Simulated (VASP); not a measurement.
Wanted: the native input for a VASP 6.6.1 run.

```
Task                   : relaxation of cell and atoms
Functional             : PBE
Potentials or basis    : VASP PAW PBE potentials, release 64 (Se)
Cutoff                 : 600 eV
k mesh                 : 12 × 12 × 12
Occupations            : fermi-dirac, width 0.05 eV
Spin                   : no spin polarisation
Target pressure        : 8.6 GPa
Dipole correction      : no
Further INCAR settings : ALGO = Normal; EDIFF = 1e-07; IBRION = 2; EDIFFG = -0.005; NSW = 60; ISIF = 3
```

The structure of Se lies in POSCAR:

```
Se
1.0
    1.8695140878     -1.0793644618      3.3028082218
    0.0000000000      2.1587289237      3.3028082218
   -1.8695140878     -1.0793644618      3.3028082218
Se
2
Direct
    0.2320000000      0.2320000000      0.2320000000
   -0.2320000000     -0.2320000000     -0.2320000000
```

These files were run (other wordings do the same):

INCAR

```
SYSTEM = Se
PREC = Accurate
ENCUT = 600
EDIFF = 1E-7
ISMEAR = -1
SIGMA = 0.05
LREAL = .FALSE.
LASPH = .TRUE.
NELM = 100
ALGO = Normal
ISIF = 3
LWAVE = .FALSE.
LCHARG = .FALSE.
GGA = PE
IBRION = 2
NSW = 60
EDIFFG = -0.005
PSTRESS = 86.0
```

KPOINTS

```
Automatic mesh
0
G
  12 12 12
  0 0 0
```

Potentials or basis: VASP PAW PBE potentials, release 64 (Se).

Launch:

```sh
$ cat potpaw_PBE.64/Se/POTCAR > POTCAR
$ mpirun -np 1 vasp_std > vasp.out
```

Results of the run:

The relaxed volume is 20.58 Å³/atom, the relaxed cell is a = 3.874 Å, b = 3.874 Å, c = 3.874 Å, α = 60.04°, β = 60.04°, γ = 60.04° and the space group after relaxing (to 0.1 Å) is Pm-3m (No. 221). The energy change on relaxing (the run minimises the enthalpy) is -335.9 meV/atom. The ionic steps are 15. The pressure after relaxing is 8.6 GPa. The band gap on the k mesh is zero (bands 6 and 7 overlap by 4.65 eV).

Caveat: the cell is relaxed towards a set pressure, so the run minimises the enthalpy, not the energy.

Wall time 5.6 min on 1 thread of Intel(R) Xeon(R) Platinum 8259CL CPU @ 2.50GHz (Skylake/Cascade Lake), with other jobs on the host, peak memory 0.25 GiB.
